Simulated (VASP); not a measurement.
# NbTe2 (P-3m1) in VASP: notebook, part 2 of 2

VASP 6.6.1. Earlier steps stand in the parts before.

## 5. Single point, LDA+U, collinear spin, zero start

Input file INCAR:

```
SYSTEM = NbTe2
PREC = Accurate
ENCUT = 500
EDIFF = 1E-6
ISMEAR = 0
SIGMA = 0.05
LREAL = .FALSE.
LASPH = .TRUE.
NELM = 200
ALGO = Normal
ISIF = 2
LWAVE = .FALSE.
LCHARG = .TRUE.
ISPIN = 2
MAGMOM = 0 0 0
LORBIT = 11
NUPDOWN = 0.0
LMAXMIX = 4
LDAU = .TRUE.
LDAUTYPE = 2
LDAUL = 2 -1
LDAUU = 6 0
LDAUJ = 0 0
LDAUPRINT = 1
GGA = CA
LELF = .TRUE.
LVHAR = .TRUE.
NBANDS = 24
GGA_COMPAT = .FALSE.
```

Input file KPOINTS:

```
regular mesh
0
G
  5 5 3
  0 0 0
```

Input file POSCAR:

```
NbTe2
1.0
    4.0628993100      0.0000000000      0.0000000000
   -2.0314496500      3.5185740100      0.0000000000
    0.0000000000      0.0000000000      6.5542998300
Nb Te
1 2
Direct
    0.0000000000      0.0000000000      0.0000000000
    0.3333333333      0.6666666667      0.2520000000
    0.6666666667      0.3333333333      0.7480000000
```

Potentials or basis: VASP PAW LDA potentials, release 64 (Nb_sv, Te).

Started as:

```
cat potpaw_LDA.64/Nb_sv/POTCAR potpaw_LDA.64/Te/POTCAR > POTCAR
mpirun -np 1 vasp_std > vasp.out
```

OUTCAR:

```text
SYSTEM = NbTe2
   PREC = Accurate
   ENCUT = 500
   EDIFF = 1E-6
   ISMEAR = 0
   LREAL = .FALSE.
   LASPH = .TRUE.
   NELM = 200
   ISIF = 2
   ISPIN = 2
   LORBIT = 11
   NUPDOWN = 0.0
   GGA = CA

 ion  position               nearest neighbor table
   1  0.000  0.000  0.000-   2 2.87   3 2.87   3 2.87   2 2.87   3 2.87   2 2.87
   2  0.333  0.667  0.252-   1 2.87   1 2.87   1 2.87
   3  0.667  0.333  0.748-   1 2.87   1 2.87   1 2.87

  LATTYP: Found a hexagonal cell.
 ALAT       =     4.0628993100
 C/A-ratio  =     1.6132075471

  Lattice vectors:

 A1 = (   4.0628993100,   0.0000000000,   0.0000000000)
 A2 = (  -2.0314496500,   3.5185740100,   0.0000000000)
 A3 = (   0.0000000000,   0.0000000000,   6.5542998300)

Analysis of symmetry for initial positions (statically):
[... 557 lines left out ...]
      4     -26.8305      1.00000
      5      -6.0779      1.00000
      6      -4.6406      1.00000
[... 313 lines left out ...]
     23      15.2717      0.00000
     24      16.0502      0.00000

------------------------ aborting loop because EDIFF is reached ----------------------------------------

  FORCE on cell =-STRESS in cart. coord.  units (eV):
  Direction    XX          YY          ZZ          XY          YZ          ZX
  --------------------------------------------------------------------------------------
  -------------------------------------------------------------------------------------
  Total       -4.4762609     -4.4762609     -0.9654726     -0.0000000      0.0000000      0.0000000
  in kB      -76.5414921    -76.5414918    -16.5090268     -0.0000001      0.0000000      0.0000000
  external PRESSURE =     -56.5306702 kB  Pullay stress =       0.0000000 kB

 VOLUME and BASIS-vectors are now :
 -----------------------------------------------------------------------------
  energy-cutoff  :      500.00
  volume of cell :       93.70
      direct lattice vectors                 reciprocal lattice vectors
     4.062899310  0.000000000  0.000000000     0.246129654  0.142103022  0.000000000
    -2.031449650  3.518574010  0.000000000     0.000000000  0.284206044  0.000000000
     0.000000000  0.000000000  6.554299830     0.000000000  0.000000000  0.152571598

 POSITION                                       TOTAL-FORCE (eV/Angst)
 -----------------------------------------------------------------------------------
      0.00000      0.00000      0.00000         0.000000      0.000000      0.000000
      0.00000      2.34572      1.65168        -0.000000      0.000000      0.075659
      2.03145      1.17286      4.90262         0.000000     -0.000000     -0.075659
 -----------------------------------------------------------------------------------
    total drift:                                0.000000      0.000000      0.000000

  FREE ENERGIE OF THE ION-ELECTRON SYSTEM (eV)
  ---------------------------------------------------
  free  energy   TOTEN  =       -14.4899449613 eV

  energy  without entropy=      -14.4866681071  energy(sigma->0) =      -14.48830653

 total charge

# of ion       s       p       d       tot
------------------------------------------
    1        2.185   6.004   1.893  10.083
    2        1.381   2.003   0.044   3.428
    3        1.381   2.003   0.044   3.428
--------------------------------------------------
tot          4.948  10.010   1.980  16.938

 magnetization (x)

# of ion       s       p       d       tot
------------------------------------------
    1        0.000  -0.000  -0.000  -0.000
    2        0.000  -0.000   0.000  -0.000
    3        0.000  -0.000   0.000  -0.000
--------------------------------------------------
tot          0.000  -0.000  -0.000  -0.000
```

OSZICAR:

```text
N       E                     dE             d eps       ncg     rms          rms(c)
DAV:   1     0.182344384632E+03    0.18234E+03   -0.10389E+04  1152   0.872E+02
DAV:   2    -0.516408954786E+01   -0.18751E+03   -0.18092E+03  1680   0.292E+02
DAV:   3    -0.159320020951E+02   -0.10768E+02   -0.10631E+02  1824   0.552E+01
DAV:   4    -0.165091319667E+02   -0.57713E+00   -0.57428E+00  1712   0.136E+01
DAV:   5    -0.165265849436E+02   -0.17453E-01   -0.17448E-01  1768   0.222E+00    0.872E+00
DAV:   6    -0.146709158811E+02    0.18557E+01   -0.95479E+00  1848   0.195E+01    0.674E+00
DAV:   7    -0.144927583711E+02    0.17816E+00   -0.23531E+00  1848   0.807E+00    0.328E+00
DAV:   8    -0.144912503915E+02    0.15080E-02   -0.39343E-01  1920   0.458E+00    0.133E+00
DAV:   9    -0.144852541976E+02    0.59962E-02   -0.10047E-01  1624   0.200E+00    0.318E-01
DAV:  10    -0.144891876949E+02   -0.39335E-02   -0.11483E-02  1856   0.723E-01    0.213E-01
DAV:  11    -0.144899662005E+02   -0.77851E-03   -0.21113E-03  1736   0.239E-01    0.162E-01
DAV:  12    -0.144899050782E+02    0.61122E-04   -0.20380E-03  1768   0.322E-01    0.389E-02
DAV:  13    -0.144899286290E+02   -0.23551E-04   -0.81208E-05  1680   0.567E-02    0.251E-02
DAV:  14    -0.144899402069E+02   -0.11578E-04   -0.10987E-04  1688   0.566E-02    0.101E-02
DAV:  15    -0.144899444400E+02   -0.42331E-05   -0.20195E-05  1760   0.328E-02    0.585E-03
DAV:  16    -0.144899449613E+02   -0.52131E-06   -0.11969E-06  1008   0.711E-03
   1 F= -.14489945E+02 E0= -.14488307E+02  d E =-.327685E-02  mag=     0.0000
```

stdout:

```text
POSCAR found type information on POSCAR NbTe
 POSCAR found :  2 types and       3 ions
 scaLAPACK will be used
 LDA part: xc-table for (Slater(with rela. corr.)+CA(PZ))
 , standard interpolation
 POSCAR, INCAR and KPOINTS ok, starting setup
 FFT: planning ... GRIDC
 FFT: planning ... GRID_SOFT
 FFT: planning ... GRID
 WAVECAR not read
 entering main loop
```

It took 39 s on 1 thread of Intel Xeon 8481C, shared host; peak memory 0.2 GiB.

What came out:

```
Free energy                                           : -14.4899 eV
Pressure                                              : -5.7 GPa
Largest force                                         : 0.076 eV/Å
Net moment                                            : 0.00 μB per cell
Valence electrons inside the program's atomic spheres : Nb 10.08; Te 3.43
```

Forces on the atoms (eV/Å):
```
Nb   0.000  0.000  0.000
Te   0.000  0.000  0.076
Te   0.000  0.000 -0.076
```

Stress tensor (GPa, compression positive):
```
-7.65  0.00  0.00
 0.00 -7.65  0.00
 0.00  0.00 -1.65
```

Eigenvalues of the final occupation matrices:
```csv
site,spin,trace,eigenvalues
site 1 d,1,0.95,0.10 0.15 0.15 0.27 0.27
site 1 d,2,0.95,0.10 0.15 0.15 0.27 0.27
```

Caveat: the stress differs along the axes, from -8 to -2 GPa; spin-orbit coupling is left out, which moves the levels of the heavy elements; the total moment is fixed, so each spin has its own Fermi level; the U is typed as a test and isn't derived for this compound.

## 6. Overview

```csv
spin,fixed moment (μB),pressure (GPa),moment (μB),largest force (eV/Å)
collinear,0.75,-5.2,0.75,0.11
collinear,0.9,-4.9,0.90,0.10
"collinear, zero start",0.0,-5.7,0.00,0.08
```

Alike in all rows: task single point; level LDA+U; potentials or basis VASP PAW LDA potentials, release 64 (Nb_sv, Te); Nb d U = 6.0 eV; cell as given; k mesh 5 × 5 × 3; cutoff (eV) 500; smearing gaussian 0.05 eV.

Caveats: spin-orbit coupling is left out, which moves the levels of the heavy elements; the U is typed as a test and isn't derived for this compound; the stress differs along the axes, from -7 to -1 GPa (at least some runs); the total moment is fixed, so each spin has its own Fermi level and the state may be an excited one (at least some runs); the stress differs along the axes, from -8 to -2 GPa (at least some runs); the total moment is fixed, so each spin has its own Fermi level (at least some runs).

Total energies depend on the potentials used, so only differences within one code and one set of settings carry meaning.
